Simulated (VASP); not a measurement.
# NbTe (Imm2) in VASP: single point with r2SCAN

Aim: the single point of NbTe with r2SCAN.

Program: VASP 6.6.1. These are calculated values, not measurements. Logs are shortened: lines on timing, memory, paths and dates and some standing lists are left out, and cuts for length are marked.

### 1 The cell of the first run

It takes space group Imm2 (No. 44, orthorhombic). The conventional cell has a = 4.501 Å, b = 4.501 Å, c = 6.365 Å, α = 90.00°, β = 90.00°, γ = 90.00°. Nb (site symmetry mm2) has 4 Te at 2.74 to 2.77 Å within 3.6 Å. Te (site symmetry mm2) has 4 Nb at 2.74 to 2.77 Å within 3.6 Å.

### 2 Single point, r2SCAN, collinear spin (atom 1 (Nb) moved 0.02 Å along y)

Input file POSCAR:

```
NbTe
1.0
    0.0000000000      3.1825006690      3.1825006690
    3.1825006690      0.0000000000      3.1825006690
    3.1825006690      3.1825006690      0.0000000000
Nb Te
1 1
Direct
    0.0031421832     -0.0031421832      0.0031421832
    0.2500000000      0.2500000000      0.2500000000
```

Input file INCAR.step1:

```
ALGO     = Normal         # electronic algorithm
EDIFF    = 1E-4           # SCF threshold, eV
ENCUT    = 520            # plane-wave cutoff, eV
GGA      = PE             # functional
ISMEAR   = 0              # smearing method
ISPIN    = 2              # spin polarisation
LASPH    = T              # aspherical terms in the spheres
LCHARG   = F              # write CHGCAR
LMAXMIX  = 4              # l up to which the mixer works
LREAL    = F              # projectors in reciprocal space
LWAVE    = T              # write WAVECAR
MAGMOM   = 1.77 0         # initial moments
NBANDS   = 20             # bands
NELM     = 150            # most SCF steps
PREC     = Accurate       # precision mode
SIGMA    = 0.05           # smearing width, eV
```

Input file INCAR.step2:

```
ALGO     = Normal         # electronic algorithm
EDIFF    = 1E-6           # SCF threshold, eV
ENCUT    = 520            # plane-wave cutoff, eV
ISIF     = 2              # what is computed and relaxed
ISMEAR   = 0              # smearing method
ISPIN    = 2              # spin polarisation
ISTART   = 1            
LASPH    = T              # aspherical terms in the spheres
LCHARG   = F              # write CHGCAR
LMAXMIX  = 4              # l up to which the mixer works
LMIXTAU  = T            
LORBIT   = 11             # projections on sites
LREAL    = F              # projectors in reciprocal space
LWAVE    = F              # write WAVECAR
MAGMOM   = 1.77 0         # initial moments
METAGGA  = R2SCAN         # meta-GGA
NBANDS   = 20             # bands
NELM     = 150            # most SCF steps
PREC     = Accurate       # precision mode
SIGMA    = 0.05           # smearing width, eV
```

Input file KPOINTS:

```
k-points
0
Gamma
  10 10 10
```

Potentials or basis: VASP PAW PBE potentials, release 64 (Nb_sv, Te).

Run with:

```sh
$ cat potpaw_PBE.64/Nb_sv/POTCAR potpaw_PBE.64/Te/POTCAR > POTCAR
$ cp INCAR.step1 INCAR
$ mpirun -np 1 vasp_std > vasp.out
$ cp INCAR.step2 INCAR
$ mpirun -np 1 vasp_std > vasp.out
```

OUTCAR:

```text
EDIFF = 1E-6
   ENCUT = 520
   ISIF = 2
   ISMEAR = 0
   ISPIN = 2
   ISTART = 1
   LASPH = T
   LORBIT = 11
   LREAL = F
   METAGGA = R2SCAN
   NELM = 150
   PREC = Accurate

 ion  position               nearest neighbor table
   1  0.003  0.997  0.003-   2 2.74   2 2.74   2 2.77   2 2.77
   2  0.250  0.250  0.250-   1 2.74   1 2.74   1 2.77   1 2.77

  LATTYP: Found a face centered cubic cell.
 ALAT       =     6.3650013380

  Lattice vectors:

 A1 = (   0.0000000000,   3.1825006690,   3.1825006690)
 A2 = (   3.1825006690,   0.0000000000,   3.1825006690)
 A3 = (   3.1825006690,   3.1825006690,   0.0000000000)

Analysis of symmetry for initial positions (statically):
=====================================================================
 Subroutine PRICEL returns:
 Original cell was already a primitive cell.

 Routine SETGRP: Setting up the symmetry group for a
 face centered cubic supercell.

 Subroutine GETGRP returns: Found  4 space group operations
 (whereof  4 operations were pure point group operations)
 out of a pool of 48 trial point group operations.

The static configuration has the point symmetry C_2v.

Analysis of symmetry for dynamics (positions and initial velocities):
=====================================================================
 Subroutine PRICEL returns:
 Original cell was already a primitive cell.

 Routine SETGRP: Setting up the symmetry group for a
 face centered cubic supercell.

 Subroutine GETGRP returns: Found  4 space group operations
 (whereof  4 operations were pure point group operations)
 out of a pool of 48 trial point group operations.

The dynamic configuration has the point symmetry C_2v.

Analysis of structural, dynamic, and magnetic symmetry:
=====================================================================
 Subroutine PRICEL returns:
 Original cell was already a primitive cell.

 Routine SETGRP: Setting up the symmetry group for a
 face centered cubic supercell.

 Subroutine GETGRP returns: Found  4 space group operations
 (whereof  4 operations were pure point group operations)
 out of a pool of 48 trial point group operations.

The overall configuration has the point symmetry C_2v.

 Subroutine INISYM returns: Found  4 space group operations
 (whereof  4 operations are pure point group operations),
 and found     1 'primitive' translations

----------------------------------------------------------------------------------------

                                     Primitive cell

  volume of cell :      64.4667

  direct lattice vectors                    reciprocal lattice vectors
     0.000000000  3.182500669  3.182500669    -0.157109158  0.157109158  0.157109158
     3.182500669  0.000000000  3.182500669     0.157109158 -0.157109158  0.157109158
     3.182500669  3.182500669  0.000000000     0.157109158  0.157109158 -0.157109158

  length of vectors
     4.500735608  4.500735608  4.500735608     0.272121044  0.272121044  0.272121044

  position of ions in fractional coordinates (direct lattice)
     0.003142183  0.996857817  0.003142183
     0.250000000  0.250000000  0.250000000

  ion indices of the primitive-cell ions
   primitive index   ion index
                 1           1
                 2           2

----------------------------------------------------------------------------------------

 KPOINTS: k-points

Automatic generation of k-mesh.
 Grid dimensions read from file:
 generate k-points for:   10   10   10

 Generating k-lattice:

  Cartesian coordinates                     Fractional coordinates (reciprocal lattice)
    -0.015710916  0.015710916  0.015710916     0.100000000  0.000000000  0.000000000
     0.015710916 -0.015710916  0.015710916     0.000000000  0.100000000  0.000000000
     0.015710916  0.015710916 -0.015710916     0.000000000  0.000000000  0.100000000

  Length of vectors
     0.027212104  0.027212104  0.027212104

  Shift w.r.t. Gamma in fractional coordinates (k-lattice)
     0.000000000  0.000000000  0.000000000

 Subroutine IBZKPT returns following result:
 ===========================================

 Found    171 irreducible k-points:

 Following reciprocal coordinates:
            Coordinates               Weight
  0.000000  0.000000  0.000000      1.000000
  0.100000  0.000000  0.000000      4.000000
  0.000000  0.100000  0.000000      4.000000
  0.200000  0.000000  0.000000      4.000000
  0.000000  0.200000  0.000000      4.000000
  0.300000  0.000000  0.000000      4.000000
[... 16 lines left out ...]
  0.000000  0.400000  0.100000      8.000000
  0.100000  0.000000  0.400000      4.000000
 [... further k-points ...]
   k-points           NKPTS =    171   k-points in BZ     NKDIM =    171   number of bands    NBANDS=     20
   number of dos      NEDOS =    301   number of ions     NIONS =      2
   total plane-waves  NPLWV =  46656
   dimension x,y,z NGX =    36 NGY =   36 NGZ =   36
   dimension x,y,z NGXF=    72 NGYF=   72 NGZF=   72
   ions per type =               1   1
   NGX,Y,Z   is equivalent  to a cutoff of  13.30, 13.30, 13.30 a.u.
   NGXF,Y,Z  is equivalent  to a cutoff of  26.60, 26.60, 26.60 a.u.
 SYSTEM =  unknown system
   PREC   = accura    normal or accurate (medium, high low for compatibility)
   ISTART =      1    job   : 0-new  1-cont  2-samecut
   ICHARG =      0    charge: 1-file 2-atom 10-const
   ISPIN  =      2    spin polarized calculation?
   LNONCOLLINEAR =      F non collinear calculations
   LSORBIT =      F    spin-orbit coupling
   LASPH  =      T    aspherical Exc in radial PAW
   ENCUT  =  520.0 eV  38.22 Ry    6.18 a.u.   8.37  8.37  8.37*2*pi/ulx,y,z
   NELM   =    150;   NELMIN=  2; NELMDL=  0     # of ELM steps
   EDIFF  = 0.1E-05   stopping-criterion for ELM
   LREAL  =      F    real-space projection
   EDIFFG = 0.1E-04   stopping-criterion for IOM
   NSW    =      0    number of steps for IOM
   IBRION =     -1    ionic relax: 0-MD 1-quasi-New 2-CG
   NFREE  =      0    steps in history (QN), initial steepest desc. (CG)
   ISIF   =      2    stress and relaxation
   ISYM   =      2    0-nonsym 1-usesym 2-fastsym
   POTIM  = 0.5000    time-step for ionic-motion
   TEBEG  =    0.0;   TEEND  =   0.0 temperature during run
   PSTRESS=    0.0 pullay stress
   NELECT =      19.0000    total number of electrons
   NUPDOWN=      -1.0000    fix difference up-down
   EMIN   =  10.00;   EMAX   =-10.00  energy-range for DOS
   EFERMI =   0.00;   METHOD = LEGACY
   ISMEAR =     0;   SIGMA  =   0.05  broadening in eV -4-tet -1-fermi 0-gaus
   EFERMI_NEDOS =   21; number of points for ismear=-14 and -15
   IALGO  =     38    algorithm
   IMIX   =      4    mixing-type and parameters
     AMIX     =   0.40;   BMIX     =  1.00
     AMIX_MAG =   1.60;   BMIX_MAG =  1.00
  volume/ion in A,a.u.               =      32.23       217.52
  Fermi-wavevector in a.u.,A,eV,Ry     =   1.089467  2.058795 16.149285  1.186939
  Thomas-Fermi vector in A             =   2.225671
   LORBIT       =     11    0 simple, 1 ext, 2 COOP (PROOUT), +10 PAW based schemes
   METAGGA = R2SCAN    functional components
   LHFCALC =     F    Hartree Fock is set to
   AEXX    =    0.0000 exact exchange contribution
   IVDW    =     0    specifies the selected vdW correction
   LEPSILON=     F    determine dielectric tensor
   LRPA    =     F    only Hartree local field effects (RPA)
 spin polarized calculation
 Gauss-broadening in eV      SIGMA  =   0.05
  energy-cutoff  :      520.00
  volume of cell :       64.47
 maximum number of plane-waves:      1807
 NGX is ok and might be reduce to    36
   NGX = 17   NGY = 17   NGZ = 17

 number of electron      19.0000000 magnetization       2.2994724

 Free energy of the ion-electron system (eV)
  ---------------------------------------------------
  ext. energy  EPLUGINS =         0.00000000
  ---------------------------------------------------
  free energy    TOTEN  =       -49.65003198 eV

  energy without entropy =      -49.64895989  energy(sigma->0) =      -49.64949594

 E-fermi :   6.2197     XC(G=0):  -9.6387

 val. band max:        6.2152131554   @ k =  -0.3000   0.4000  -0.4000
 cond. band min:       6.2352428864   @ k =   0.0000   0.4000   0.1000
 fundamental gap:      0.0200297309
 Fermi energy:         6.2197289899

 spin component 1

 k-point     1 :       0.0000    0.0000    0.0000
  band No.  band energies     occupation
      1     -51.5262      1.00000
      2     -27.0559      1.00000
      3     -27.0554      1.00000
      4     -27.0553      1.00000
      5      -6.7557      1.00000
      6       1.9175      1.00000
[... 12 lines left out ...]
     19      16.4386      0.00000
     20      16.4446      0.00000

 k-point     2 :       0.1000    0.0000    0.0000
  band No.  band energies     occupation
      1     -51.5260      1.00000
      2     -27.0583      1.00000
      3     -27.0560      1.00000
      4     -27.0559      1.00000
      5      -6.7008      1.00000
      6       1.8190      1.00000
[... 12 lines left out ...]
     19      16.1302      0.00000
     20      16.1327      0.00000
[... 465 lines left out ...]
      3     -27.0605      1.00000
      4     -27.0599      1.00000
      5      -6.2073      1.00000
      6       1.0673      1.00000
[... 12 lines left out ...]
     19      16.5026      0.00000
     20      16.8608      0.00000

 k-point    24 :       0.1000    0.0000    0.4000
  band No.  band energies     occupation
      1     -51.5250      1.00000
      2     -27.0793      1.00000
      3     -27.0602      1.00000
      4     -27.0600      1.00000
      5      -6.2138      1.00000
      6       1.0806      1.00000
[... 12 lines left out ...]
     19      16.5207      0.00000
     20      16.8198      0.00000

 [... further k-points ...]

 spin component 2

 k-point     1 :       0.0000    0.0000    0.0000
  band No.  band energies     occupation
      1     -50.1558      1.00000
      2     -25.4425      1.00000
      3     -25.4332      1.00000
      4     -25.4242      1.00000
      5      -6.7612      1.00000
      6       2.3483      1.00000
[... 12 lines left out ...]
     19      16.9892      0.00000
     20      17.0023      0.00000

 k-point     2 :       0.1000    0.0000    0.0000
  band No.  band energies     occupation
      1     -50.1557      1.00000
      2     -25.4430      1.00000
      3     -25.4346      1.00000
      4     -25.4261      1.00000
      5      -6.7117      1.00000
      6       2.2419      1.00000
[... 12 lines left out ...]
     19      16.7177      0.00000
     20      16.7224      0.00000
[... 465 lines left out ...]
      3     -25.4402      1.00000
      4     -25.4293      1.00000
      5      -6.2715      1.00000
      6       1.4413      1.00000
[... 12 lines left out ...]
     19      17.3646      0.00000
     20      17.4598      0.00000

 k-point    24 :       0.1000    0.0000    0.4000
  band No.  band energies     occupation
      1     -50.1547      1.00000
      2     -25.4554      1.00000
      3     -25.4475      1.00000
      4     -25.4330      1.00000
      5      -6.2771      1.00000
      6       1.4484      1.00000
[... 12 lines left out ...]
     19      17.3806      0.00000
     20      17.4057      0.00000

 [... further k-points ...]

------------------------ aborting loop because EDIFF is reached ----------------------------------------

  FORCE on cell =-STRESS in cart. coord.  units (eV):
  Direction    XX          YY          ZZ          XY          YZ          ZX
  --------------------------------------------------------------------------------------
  -------------------------------------------------------------------------------------
  Total       -0.0051562     -0.0157864     -0.0051562      0.0000000      0.0000000      0.2408110
  in kB       -0.1281461     -0.3923352     -0.1281461      0.0000000      0.0000000      5.9848244
  external PRESSURE =      -0.2162092 kB  Pullay stress =       0.0000000 kB

 VOLUME and BASIS-vectors are now :
 -----------------------------------------------------------------------------
  energy-cutoff  :      520.00
  volume of cell :       64.47
      direct lattice vectors                 reciprocal lattice vectors
     0.000000000  3.182500669  3.182500669    -0.157109158  0.157109158  0.157109158
     3.182500669  0.000000000  3.182500669     0.157109158 -0.157109158  0.157109158
     3.182500669  3.182500669  0.000000000     0.157109158  0.157109158 -0.157109158

 POSITION                                       TOTAL-FORCE (eV/Angst)
 -----------------------------------------------------------------------------------
      3.18250      0.02000      3.18250         0.000000     -0.181229      0.000000
      1.59125      1.59125      1.59125        -0.000000      0.181229     -0.000000
 -----------------------------------------------------------------------------------
    total drift:                                0.000000     -0.000358      0.000000

  FREE ENERGIE OF THE ION-ELECTRON SYSTEM (eV)
  ---------------------------------------------------
  free  energy   TOTEN  =       -49.6500319813 eV

  energy  without entropy=      -49.6489598916  energy(sigma->0) =      -49.64949594

 total charge

# of ion       s       p       d       tot
------------------------------------------
    1        2.142   5.949   2.577  10.668
    2        1.336   2.146   0.074   3.557
--------------------------------------------------
tot          3.478   8.095   2.652  14.225

 magnetization (x)

# of ion       s       p       d       tot
------------------------------------------
    1        0.040   0.013   1.659   1.712
    2       -0.015  -0.111   0.045  -0.081
--------------------------------------------------
tot          0.025  -0.098   1.704   1.631
```

Run time: 29 min. Hardware: 1 thread of Oxide Virtual Turin-like, shared host; peak memory 0.48 GiB.

Results:

```yaml
Free_energy: -49.6500 eV
Pressure: 0.0 GPa
Largest_force: 0.181 eV/Å
Net_moment: 2.30 μB per cell
Site_moments: Nb +1.71; Te -0.08 μB
Valence_electrons_inside_the_program's_atomic_spheres: Nb 10.67; Te 3.56
```

Forces in eV/Å, atoms in the order of the input:
```
Nb   0.000 -0.181  0.000
Te   0.000  0.181  0.000
```

Caveat: the cell differs from its parent crystal (atom 1 (Nb) moved 0.02 Å along y); the PAW data sets were made with another functional, which shifts forces and pressure a little; spin-orbit coupling is left out, which moves the levels of the heavy elements.
